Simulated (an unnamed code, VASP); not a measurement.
## AlGa3N4: VASP beside the unnamed code

INCAR

```
SYSTEM = AlGa3N4
ALGO     = Normal         ! electronic algorithm
EDIFF    = 1E-6           ! SCF threshold, eV
ENCUT    = 520            ! plane-wave cutoff, eV
GGA      = CA             ! functional
ISIF     = 2              ! what is computed and relaxed
ISMEAR   = 0              ! smearing method
LASPH    = .TRUE.         ! aspherical terms in the spheres
LCHARG   = .TRUE.         ! write CHGCAR
LELF     = .TRUE.         ! ELF
LREAL    = .FALSE.        ! projectors in reciprocal space
LVHAR    = .TRUE.       
LWAVE    = .FALSE.        ! write WAVECAR
NBANDS   = 41             ! bands
NELM     = 80             ! most SCF steps
PREC     = Accurate       ! precision mode
SIGMA    = 0.05           ! smearing width, eV
```

Contents of KPOINTS:

```
k-points
0
G
  6 6 6
  0 0 0
```

The input POSCAR:

```
AlGa3N4
1.0
    4.4716853600      0.0000000000      0.0000000000
    0.0000000000      4.4716853600      0.0000000000
    0.0000000000      0.0000000000      4.4716853600
Al Ga N
1 3 4
Direct
   -0.0607151934     -0.1268333710      0.0269017293
    0.5093916250      0.6089654161     -0.0030637965
    0.5135839473      0.0002061072      0.5528659253
    0.1191426421      0.4311151339      0.4749403927
    0.7678828962      0.7203403801      0.1953063310
    0.7361853778      0.3151655662      0.7175417743
    0.2127054161      0.8109664305      0.7864871487
    0.2018232889      0.2400743370      0.2490204952
```

Input for the unnamed code:

```yaml
crystal:
  lattice:
    - [4.47168536, 0.0, 0.0]
    - [0.0, 4.47168536, 0.0]
    - [0.0, 0.0, 4.47168536]
  atoms:
    - { symbol: Al, position: [-0.0607151934, -0.126833371, 0.0269017293] }
    - { symbol: Ga, position: [0.509391625, 0.6089654161, -0.0030637965] }
    - { symbol: Ga, position: [0.5135839473, 0.0002061072, 0.5528659253] }
    - { symbol: Ga, position: [0.1191426421, 0.4311151339, 0.4749403927] }
    - { symbol: "N", position: [0.7678828962, 0.7203403801, 0.195306331] }
    - { symbol: "N", position: [0.7361853778, 0.3151655662, 0.7175417743] }
    - { symbol: "N", position: [0.2127054161, 0.8109664305, 0.7864871487] }
    - { symbol: "N", position: [0.2018232889, 0.240074337, 0.2490204952] }
basis:
  ecutwfc: 420
kpoints:
  mp_grid: { grid: [6, 6, 6] }
hamiltonian:
  xc: lda
scf:
  occupations: { method: gaussian, width: 0.05 }
output:
  forces: true
  stress: true
  eigenvalues: true
```

Change from the starting cell: all atoms moved at random (sigma 0.3 Å a component).

Alike in both runs: task single point; functional LDA; k mesh 6 × 6 × 6; occupations gaussian, width 0.05 eV; no spin polarisation.

|  | VASP | unnamed code |
| --- | --- | --- |
| version | VASP 6.6.1 | unnamed code |
| potentials or method | VASP PAW LDA potentials, release 64 (Al, Ga_d, N) | scalar-relativistic, plane waves, PAW |
| plane-wave cutoff (eV) | 520 | 420 |
| valence electrons in the cell | 62 | 62 |

```tsv
	VASP	unnamed code	unnamed code less VASP
gap on the k mesh at the Fermi level (eV)	0.18	0.20	+0.015
least direct gap on the mesh (eV)	0.42	0.44	+0.018
rms of the force components (eV/Å)	15.158	15.534	+0.3759
```

LDA's correlation is that of Perdew and Zunger in VASP and of Perdew and Wang (1992) in the unnamed code. Atom by atom the forces differ by 0.536 eV/Å (rms over components).

Run times:

- unnamed code: 33 s of wall time on 2 threads of an AMD EPYC 7R43 (Zen 3), started by `dft run input.yaml --threads 2 --pin off --max-ram 5120MiB --backend cpu --events-out ev --progress --plain --runs-dir out`.

Each time is that of a single run on a host shared with other jobs, which can slow it. A run may also have computed things that aren't shown. The unnamed code was a development build. These times show the scale of the cost.
